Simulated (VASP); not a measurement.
Input of a VASP 6.6.1 run:

File INCAR:

```
PREC = Accurate
ENCUT = 520
EDIFF = 1E-6
ISMEAR = -1
SIGMA = 0.01
LREAL = False
LASPH = True
NELM = 120
ALGO = Normal
ISIF = 2
LWAVE = False
LCHARG = False
GGA = PE
NBANDS = 103
NELECT = 170.0
GGA_COMPAT = False
```

The input KPOINTS:

```
Automatic mesh
0
Gamma
  1 1 1
  0.25 0.25 0.25
```

POSCAR

```
Hf7TiO15
1.0
    0.0000000000      5.0697034800      5.1017273300
    5.2943205200      0.0000000000      5.1017273300
    5.2943205200      5.0697034800      0.0000000000
Hf Ti O
7 1 15
Direct
    0.2364159569      0.0041882386      0.0320453062
    0.2547932353      0.4805547669      0.9961140465
    0.7779884057      0.9772471098      0.5055409024
    0.1893755537      0.0401778748      0.5118861698
    0.7141660280      0.5080249275      0.0034779159
    0.2531612670      0.4871401556      0.4792754554
    0.7404762989      0.9942255829      1.0054329115
    0.7328744085      0.4853222135      0.5536560613
    0.0291737690      0.3565140330      0.0220410606
    0.6556626012      0.7453562180      0.3351671425
    0.4072111465      0.4768131669      0.6636497079
    0.9055270873      1.0028728271      0.1572571606
    0.0847080172      0.3901166536      0.3621449416
    0.6236344465      0.8588995093      0.8811371895
    0.3365318669      0.6466617997      0.1231693778
    0.8363457097      0.1538653842      0.6136270607
    0.1240877105      0.8534733541      0.4180422209
    0.6272925529      0.3574629377      0.9001938239
    0.3782425747      0.1023017275      0.1496616727
    0.8610409086      0.6090556910      0.6341195144
    0.2625956028      0.1279723110      0.6942412259
    0.0678436396      0.8007251242      0.8516748329
    0.5819627233      0.2927668950      0.3431470032
```

Potentials or basis: VASP PAW PBE potentials, release 64 (Hf_pv, Ti_sv, O).

The run is started by

```bash
$ cat potpaw_PBE.64/Hf_pv/POTCAR potpaw_PBE.64/Ti_sv/POTCAR potpaw_PBE.64/O/POTCAR > POTCAR
$ mpirun -np 1 vasp_std > vasp.out
```

**Question.** Predict the largest force.

**Answer.** 0.488 eV/Å.

Forces on the atoms (eV/Å):
```
Hf   0.066 -0.025  0.112
Hf  -0.122 -0.091 -0.084
Hf   0.007  0.063 -0.002
Hf   0.103 -0.288 -0.011
Hf  -0.134 -0.091 -0.202
Hf  -0.143 -0.049  0.006
Hf   0.014  0.036 -0.105
Ti  -0.287  0.139 -0.015
O    0.105 -0.038  0.090
O   -0.358 -0.261  0.204
O    0.036 -0.005 -0.123
O    0.019  0.095 -0.020
O   -0.146  0.172 -0.063
O   -0.012  0.093 -0.025
O    0.102  0.045  0.057
O   -0.114  0.022 -0.021
O    0.024  0.042 -0.074
O    0.195  0.096 -0.075
O    0.124 -0.062  0.092
O    0.224 -0.057  0.065
O    0.080  0.066 -0.114
O    0.067  0.098  0.101
O    0.151  0.002  0.207
```

Caveat: the cell carries a net charge on a neutralising background, which shifts energy and pressure.

The PBE single point behind this (23 atoms in its input) took 4.3 min of wall time on one MPI rank of Intel Xeon 8481C. The host was shared with other jobs, which can slow a run.
